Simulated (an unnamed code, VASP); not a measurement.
**One calculation of K4Mg3VF12, two programs**

File INCAR:

```
PREC     = Accurate       # precision mode
ENCUT    = 520            # plane-wave cutoff, eV
EDIFF    = 1E-7           # SCF threshold, eV
ISMEAR   = 0              # smearing method
SIGMA    = 0.05           # smearing width, eV
LREAL    = Auto         
LASPH    = T              # aspherical terms in the spheres
NELM     = 150            # most SCF steps
ALGO     = Normal         # electronic algorithm
ISIF     = 2              # what is computed and relaxed
LWAVE    = F              # write WAVECAR
LCHARG   = F              # write CHGCAR
ISPIN    = 2              # spin polarisation
MAGMOM   = 0 0 0 0 3 0 0 0 0 0 0 0 0 0 0 0 0 0 0 0 # initial moments
LORBIT   = 11             # projections on sites
LMAXMIX  = 4              # l up to which the mixer works
GGA      = PS             # functional
NBANDS   = 90             # bands
```

The input KPOINTS:

```
regular mesh
0
Gamma
  3 3 2
```

File POSCAR:

```
K4Mg3VF12
1.0
    3.9897000000      3.9897000000      0.0000000000
   -3.9897000000      3.9897000000      0.0000000000
    0.0000000000      0.0000000000      7.9794000000
K V Mg F
4 1 3 12
Direct
    0.5000000000      0.0000000000      0.2512002981
    0.5000000000      0.0000000000      0.7487997019
    0.0000000000      0.5000000000      0.2512002981
    0.0000000000      0.5000000000      0.7487997019
    0.0000000000      0.0000000000      0.0000000000
    0.0000000000      0.0000000000      0.5000000000
    0.5000000000      0.5000000000      0.0000000000
    0.5000000000      0.5000000000      0.5000000000
    0.2562295092      0.7437704908      0.0000000000
    0.2502879233      0.7497120767      0.5000000000
    0.7437704908      0.2562295092      0.0000000000
    0.7497120767      0.2502879233      0.5000000000
    0.2562295092      0.2562295092      0.0000000000
    0.2502879233      0.2502879233      0.5000000000
    0.7437704908      0.7437704908      0.0000000000
    0.7497120767      0.7497120767      0.5000000000
    0.0000000000      0.0000000000      0.2567536721
    0.0000000000      0.0000000000      0.7432463279
    0.5000000000      0.5000000000      0.2510090051
    0.5000000000      0.5000000000      0.7489909949
```

Input for the unnamed code:

```yaml
crystal:
  lattice:
    - [3.9897, 3.9897, 0.0]
    - [-3.9897, 3.9897, 0.0]
    - [0.0, 0.0, 7.9794]
  atoms:
    - { symbol: K, position: [0.5, 0.0, 0.2512002981] }
    - { symbol: K, position: [0.5, 0.0, 0.7487997019] }
    - { symbol: K, position: [0.0, 0.5, 0.2512002981] }
    - { symbol: K, position: [0.0, 0.5, 0.7487997019] }
    - { symbol: V, position: [0.0, 0.0, 0.0], spin: 3.0 }
    - { symbol: Mg, position: [0.0, 0.0, 0.5] }
    - { symbol: Mg, position: [0.5, 0.5, 0.0] }
    - { symbol: Mg, position: [0.5, 0.5, 0.5] }
    - { symbol: F, position: [0.2562295092, 0.7437704908, 0.0] }
    - { symbol: F, position: [0.2502879233, 0.7497120767, 0.5] }
    - { symbol: F, position: [0.7437704908, 0.2562295092, 0.0] }
    - { symbol: F, position: [0.7497120767, 0.2502879233, 0.5] }
    - { symbol: F, position: [0.2562295092, 0.2562295092, 0.0] }
    - { symbol: F, position: [0.2502879233, 0.2502879233, 0.5] }
    - { symbol: F, position: [0.7437704908, 0.7437704908, 0.0] }
    - { symbol: F, position: [0.7497120767, 0.7497120767, 0.5] }
    - { symbol: F, position: [0.0, 0.0, 0.2567536721] }
    - { symbol: F, position: [0.0, 0.0, 0.7432463279] }
    - { symbol: F, position: [0.5, 0.5, 0.2510090051] }
    - { symbol: F, position: [0.5, 0.5, 0.7489909949] }
basis:
  ecutwfc: 420
  ecutrho_ratio: 4
kpoints:
  mp_grid: { grid: [3, 3, 2] }
hamiltonian:
  xc: pbesol
scf:
  occupations: { method: gaussian, width: 0.05 }
  lower_state_search: "off"
  max_iter: 150
output:
  forces: true
  stress: true
  eigenvalues: true
  populations: true
  hubbard: { sites: [{ site: 4, l: d }] }
magnetization:
  spin_polarized: true
```

Alike in both runs: task single point; functional PBEsol; k mesh 3 × 3 × 2; occupations gaussian, width 0.05 eV; collinear spin.

```csv
,VASP,unnamed code
version,VASP 6.6.1,unnamed code
potentials or method,"VASP PAW PBE potentials, release 64 (K_sv, V_sv, Mg, F)","scalar-relativistic, plane waves, PAW"
plane-wave cutoff (eV),520,420
valence electrons in the cell,139,163
```

```csv
,VASP,unnamed code,unnamed code less VASP
gap on the k mesh at the Fermi level (eV),1.55,1.55,+0.005
least direct gap on the mesh (eV),1.61,1.62,+0.004
pressure (GPa),1.4,1.7,+0.25
rms of the force components (eV/Å),0.041,0.060,+0.0185
net moment per atom (μB),0.15,0.15,0.000
size of the moment on the site where the two differ most (μB),2.65,2.17,-0.481
```

VASP's potentials were made for PBE, not for PBEsol. Site moments also hang on the region over which each program counts them. Atom by atom the forces differ by 0.019 eV/Å (rms over components). VASP's potentials hold 139 valence electrons a cell and the unnamed code's 163, so a difference there can come from the potentials and not from the codes.

Cost of the runs:

|  | unnamed code | VASP |
| --- | --- | --- |
| wall time | 5.1 s | not given |
| run on | 8 threads | 1 core |
| processor | Arm Neoverse V2 | AMD EPYC 7R13 (Zen 3) |
| launch command | `dft run input.yaml --threads 8 --pin off --max-ram 14336MiB --backend cpu --events-out ev --progress --plain --runs-dir out` | `mpirun -np 1 vasp_std > vasp.out` |

Each time is that of a single run on a shared host, so it is rough. A time includes anything else that the run computed. The unnamed code was a development build.
